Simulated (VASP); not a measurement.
The system is Nd3Si2I.

```xyz
6
Lattice="4.0165 0.0000 0.0000 -2.0083 3.4784 0.0000 0.0000 0.0000 10.3052" Properties=species:S:1:pos:R:3 pbc="T T T"
Nd    0.0000    2.3189    2.1446
Nd    0.0000    0.0000    5.1526
Nd    2.0083    1.1595    8.1607
Si    0.0000    2.3189    6.8203
Si    2.0083    1.1595    3.4850
I     0.0000    0.0000    0.0000
```

The cell was generated, and may not be a known phase.

- Program: VASP 6.6.1
- Task: relaxation of cell and atoms
- Functional: PBE
- Potentials or basis: VASP PAW PBE potentials, release 64 (Nd_3, Si, I), 4f in core
- Cutoff: 500 eV
- k mesh: 4 × 4 × 2
- Occupations: gaussian, width 0.15 eV
- Spin: no spin polarisation

At the start: pressure 19.8 GPa; volume 24.00 Å³/atom.

Question: How do energy, volume and symmetry change on relaxing?

Answer: Over 11 steps the energy falls by 324.6 meV/atom and the volume is 30.38 Å³/atom (+26.6 %); space group P-3m1 (No. 164, to 0.1 Å) before and after.

The path:
| step | energy change (eV) | largest force (eV/Å) | pressure (GPa) | volume (Å³) |
| --- | --- | --- | --- | --- |
| 1 | 0.0000 | 2.0945 | 19.75 | 143.98 |
| 2 | -0.8607 | 1.4513 | -7.14 | 214.84 |
| 3 | -1.9161 | 0.4073 | -0.06 | 179.16 |
| 4 | -1.9169 | 0.3737 | 0.19 | 178.40 |
| 5 | -1.9164 | 0.3401 | 0.43 | 177.67 |
| 6 | -1.9307 | 0.2518 | 0.33 | 178.70 |
| 7 | -1.9440 | 0.1176 | 0.12 | 180.89 |
| 8 | -1.9440 | 0.1294 | 0.10 | 181.01 |
| 9 | -1.9461 | 0.0839 | -0.12 | 181.81 |
| 10 | -1.9465 | 0.0858 | -0.30 | 182.44 |
| 11 | -1.9476 | 0.0747 | -0.24 | 182.30 |

Final structure:
```
Nd Si I
1.0
     4.32680    0.00000    0.00000
    -2.16340    3.74712    0.00000
     0.00000    0.00000   11.24378
Nd Si I
3 2 1
Direct
  0.33333 0.66667 0.20807
  0.00000 0.00000 0.50000
  0.66667 0.33333 0.79193
  0.33333 0.66667 0.65944
  0.66667 0.33333 0.34056
  0.00000 0.00000 0.00000
```

Caveat: the k points lie up to 0.42 Å⁻¹ apart in the final cell; the volume moved by over 15 % at a fixed basis, so the end points are rough; the run has no spin polarisation; the relaxation stopped at a loose force limit of 0.08 eV/Å, so its end isn't a converged minimum.

Cost: the PBE cell relaxation behind this (6 atoms in its input) took 3.8 min of wall time on one MPI rank of AMD EPYC 9R45 (Zen 5). Launch command: `mpirun -np 1 vasp_std > vasp.out`. The host was shared, so the time is rough.
